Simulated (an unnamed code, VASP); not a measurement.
**One calculation of Nb, two programs**

INCAR

```
SYSTEM = Nb
ALGO = Normal ; EDIFF = 1E-7
EDIFFG = -0.01 ; ENCUT = 500
GGA = PE ; GGA_COMPAT = .False.
IBRION = 2 ; ISIF = 3
ISMEAR = 0 ; LASPH = .True.
LCHARG = .False. ; LREAL = .False.
LWAVE = .False. ; NELM = 120
NELMIN = 4 ; NSW = 100
PREC = Accurate ; SIGMA = 0.1
```

File KPOINTS:

```
k-points
0
Gamma
  10 10 16
  0 0 0
```

Contents of POSCAR:

```
Nb
1.0
    5.3470335108      0.0000000000      0.0000000000
    0.0000000000      4.8847774535      0.0000000000
    0.0000000000      0.0000000000      2.8108593930
Nb
4
Direct
    0.1318251294      0.2500000000      0.6410173480
    0.8681748706      0.7500000000      0.3589826520
    0.3681748706      0.7500000000      0.1410173480
    0.6318251294      0.2500000000      0.8589826520
```

Input for the unnamed code:

```yaml
crystal:
  lattice:
    - [5.3470335108, 0.0, 0.0]
    - [0.0, 4.8847774535, 0.0]
    - [0.0, 0.0, 2.810859393]
  atoms:
    - { symbol: Nb, position: [0.1318251294, 0.25, 0.641017348] }
    - { symbol: Nb, position: [0.8681748706, 0.75, 0.358982652] }
    - { symbol: Nb, position: [0.3681748706, 0.75, 0.141017348] }
    - { symbol: Nb, position: [0.6318251294, 0.25, 0.858982652] }
basis:
  ecutwfc: 420
kpoints:
  mp_grid: { grid: [10, 10, 16] }
hamiltonian:
  xc: pbe
scf:
  occupations: { method: gaussian, width: 0.1 }
output:
  forces: true
  stress: true
  eigenvalues: true
relax:
  adjacent_minimum: "off"
  f_tol: 0.01
  max_steps: 80
  cell: { stress_tol: 0.05 }
```

Alike in both runs: task relaxation of cell and atoms; functional PBE; k mesh 10 × 10 × 16; occupations gaussian, width 0.1 eV; no spin polarisation.

```csv
,VASP,unnamed code
version,VASP 6.6.1,unnamed code
potentials or method,"VASP PAW PBE potentials, release 64 (Nb_sv)","scalar-relativistic, plane waves, PAW"
plane-wave cutoff (eV),500,420
valence electrons in the cell,52,52
```

```csv
,VASP,unnamed code,unnamed code less VASP
"gap on the k mesh at the Fermi level, each at its own relaxed structure (eV)",none,none,-
relaxed volume (Å³/atom),18.34,18.38,+0.039
relaxed length of the cell vector where the two differ most in proportion (Å),4.841,4.847,+0.0055
```

A gap of «none» marks a metal or a gap that the smearing closes.
